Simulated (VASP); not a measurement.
F, 4 atoms in the cell. Symmetry: C2/c, No. 15, monoclinic system. The conventional cell has a = 5.500 Å, b = 3.280 Å, c = 7.280 Å, α = 90.00°, β = 102.17°, γ = 90.00°. F (site symmetry 1) has 1 F at 1.49 Å within 2.0 Å. 

| Quantity | Value |
| --- | --- |
| Program | VASP 6.6.1 |
| Task | single point |
| Functional | r2SCAN |
| Potentials or basis | VASP PAW PBE potentials, release 64 (F) |
| Cutoff | 520 eV |
| k mesh | 6 × 6 × 2, shifted |
| Occupations | gaussian, width 0.02 eV |
| Spin | no spin polarisation |
| Dipole correction | no |
| Further INCAR settings | ALGO = Normal; EDIFF = 1e-07; NBANDS = 22 |

Potentials or basis: VASP PAW PBE potentials, release 64 (F).

Launch:

```bash
$ cat potpaw_PBE.64/F/POTCAR > POTCAR
$ cp INCAR.step1 INCAR
$ mpirun -np 1 vasp_std > vasp.out
$ cp INCAR.step2 INCAR
$ mpirun -np 1 vasp_std > vasp.out
```

Hardware: 1 thread of Intel(R) Xeon(R) 6975P-C (Granite Rapids), with other jobs on the host.

How long does it take, and how much memory?

It took 44 s on 1 thread of Intel(R) Xeon(R) 6975P-C (Granite Rapids), with other jobs on the host, peak memory 0.17 GiB. Counts: k points 21.
